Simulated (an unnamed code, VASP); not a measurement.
**One calculation of AgBr, two programs**

```xyz
2
Lattice="0.0000 2.8702 2.8702 2.8702 0.0000 2.8702 2.8702 2.8702 0.0000" Properties=species:S:1:pos:R:3 pbc="T T T"
Ag    0.0000    0.0000    0.0000
Br    2.8702    2.8702    2.8702
```

Alike in both runs: functional PBE; k mesh 8 × 8 × 8; occupations fermi-dirac, width 0.05 eV; no spin polarisation; Hubbard terms Ag d U = 3.5 eV.

```csv
,VASP,unnamed code
version,VASP 6.6.1,unnamed code
potentials or method,"VASP PAW PBE potentials, release 64 (Ag, Br)",unnamed-code PAW
plane-wave cutoff (eV),500,420
valence electrons in the cell,18,26
task,single point,band structure
```

VASP gave:

| Item | Value |
| --- | --- |
| gap on the k mesh at the Fermi level (eV) | 1.28 |
| least direct gap on the mesh (eV) | 2.71 |
| pressure (GPa) | 2.2 |

What did the unnamed code give for the same quantities?

gap on the k mesh at the Fermi level (eV): 1.21; least direct gap on the mesh (eV): 2.63; pressure (GPa): 2.9.

The programs project onto different local orbitals, so the same U acts differently, and such runs can settle in different states. VASP's potentials hold 18 valence electrons a cell and the unnamed code's 26, so a difference there can come from the potentials and not from the codes.

Run times:

|  | VASP | unnamed code |
| --- | --- | --- |
| wall time | not given | 2.4 s |
| run on | 1 core | 2 threads |
| processor | Intel Xeon 8259CL | AMD EPYC 7B13 (Zen 3) |
| launch command | `mpirun -np 1 vasp_std > vasp.out` | `dft run input.yaml --threads 2 --pin off --max-ram 5120MiB --backend cpu --events-out ev --progress --plain --runs-dir out` |

Each time is that of a single run on a host shared with other jobs, which can slow it. A time includes anything else that the run computed. The unnamed code was a development build.
